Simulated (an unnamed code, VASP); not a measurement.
# Sr in VASP and in the unnamed code

```
Sr
1.0
     4.58784    0.00000    0.00000
    -2.29392    3.16007    0.00000
     0.00000    0.00000    7.50425
Sr
2
Direct
  0.33333 0.66667 0.25000
  0.66667 0.33333 0.75000
```

Change from the starting cell: strain +e along x and -e along y +0.1100, strain +e along z and -e/2 along x and y +0.0700.

Alike in both runs: task single point; functional PBE; k mesh 12 × 12 × 6; occupations gaussian, width 0.15 eV; no spin polarisation.

|  | VASP | unnamed code |
| --- | --- | --- |
| version | VASP 6.6.1 | unnamed code |
| potentials or method | VASP PAW PBE potentials, release 64 (Sr_sv) | scalar-relativistic, plane waves, PAW |
| plane-wave cutoff (eV) | 520 | 420 |
| valence electrons in the cell | 20 | 20 |

```tsv
	VASP	unnamed code	unnamed code less VASP
gap on the k mesh at the Fermi level (eV)	none	none	-
pressure (GPa)	0.3	0.3	-0.01
traceless stress, the component that is largest in VASP (GPa)	2.44	2.44	0.000
rms of the force components (eV/Å)	0.077	0.077	-0.0002
```

Atom by atom the forces differ by 0.000 eV/Å (rms over components). A gap of «none» marks a metal or a gap that the smearing closes.

Run times:

- unnamed code: 13 s of wall time on 1 thread of an Arm Neoverse V1, started by `dft run input.yaml --threads 1 --pin off --max-ram 2048MiB --backend cpu --events-out ev --progress --plain --runs-dir out`.

Each time is that of a single run on a host shared with other jobs, which can slow it. A time includes anything else that the run computed. The unnamed code was a development build. These times show the scale of the cost.
